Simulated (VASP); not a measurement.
HF, 20 atoms in the cell. The cell holds a disordered packing, 20 atoms: a = 7.617 Å, b = 7.617 Å, c = 7.617 Å, α = 90.00°, β = 90.00°, γ = 90.00°. 

```yaml
Program: VASP 6.6.1
Task: single point
Functional: PBE
Dispersion: D3(BJ)
Potentials_or_basis: VASP PAW PBE potentials, release 64 (F, H)
Cutoff: 520 eV
k_mesh: 1 × 1 × 1
Occupations: fermi-dirac, width 0.02 eV
Spin: no spin polarisation
Dipole_correction: no
Further_INCAR_settings: ALGO = Normal; EDIFF = 1e-06; NBANDS = 56
```

Potentials or basis: VASP PAW PBE potentials, release 64 (F, H).

The run is started by

```sh
$ cat potpaw_PBE.64/F/POTCAR potpaw_PBE.64/H/POTCAR > POTCAR
$ mpirun -np 1 vasp_gam > vasp.out
```

Hardware: 1 thread of Intel Xeon 8259CL, on a shared host.

How long does it take, and how much memory?

Run time: 96 s on 1 thread of Intel Xeon 8259CL, on a shared host, peak memory 0.45 GiB. Counts: scf iterations 19, k points 1.
